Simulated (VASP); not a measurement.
Here is a VASP 6.6.1 calculation.

The input INCAR:

```
SYSTEM = WSeS
PREC = Accurate
ENCUT = 400
EDIFF = 1E-6
ISMEAR = 0
SIGMA = 0.05
LREAL = .FALSE.
LASPH = .TRUE.
NELM = 120
ALGO = Normal
ISIF = 2
LWAVE = .FALSE.
LCHARG = .FALSE.
LDIPOL = .TRUE.
IDIPOL = 3
DIPOL = 0.5 0.5 0.391
GGA = PE
IVDW = 12
NBANDS = 35
GGA_COMPAT = .FALSE.
NELMDL = -8
```

Contents of KPOINTS:

```
Automatic mesh
0
G
  9 9 1
  0 0 0
```

POSCAR

```
WSeS
1.0
    3.2215140544      0.0000000000      0.0000000000
   -1.6107570272      2.7899130098      0.0000000000
    0.0000000000      0.0000000000     24.0220193920
W S Se
2 2 2
Direct
    0.0000000000      0.0000000000      0.2588655007
    1.3333333333      1.6666666667      0.5286600417
    0.3333333333      0.6666666667      0.3230789872
    1.0000000000      1.0000000000      0.5928735282
    0.3333333333      0.6666666667      0.1873281312
    1.0000000000      1.0000000000      0.4571226722
```

Potentials or basis: VASP PAW PBE potentials, release 64 (W_sv, S, Se).

Run with:

```sh
$ cat potpaw_PBE.64/W_sv/POTCAR potpaw_PBE.64/S/POTCAR potpaw_PBE.64/Se/POTCAR > POTCAR
$ mpirun -np 1 vasp_std > vasp.out
```

What does it give for the largest force?

0.099 eV/Å.

Predict the band gap on the k mesh.

1.17 eV (least direct gap 1.18 eV).

Forces on the atoms (eV/Å):
```
W    0.000  0.000  0.078
W    0.000  0.000  0.007
S    0.000  0.000  0.047
S    0.000  0.000 -0.003
Se   0.000  0.000 -0.030
Se   0.000  0.000 -0.099
```

Caveat: spin-orbit coupling is left out, which moves the levels of the heavy elements.

Timing: the PBE+D3(BJ) single point behind this (6 atoms in its input) took 3.6 min on one MPI rank of Intel Xeon 8259CL. The host was shared, so the time is rough.
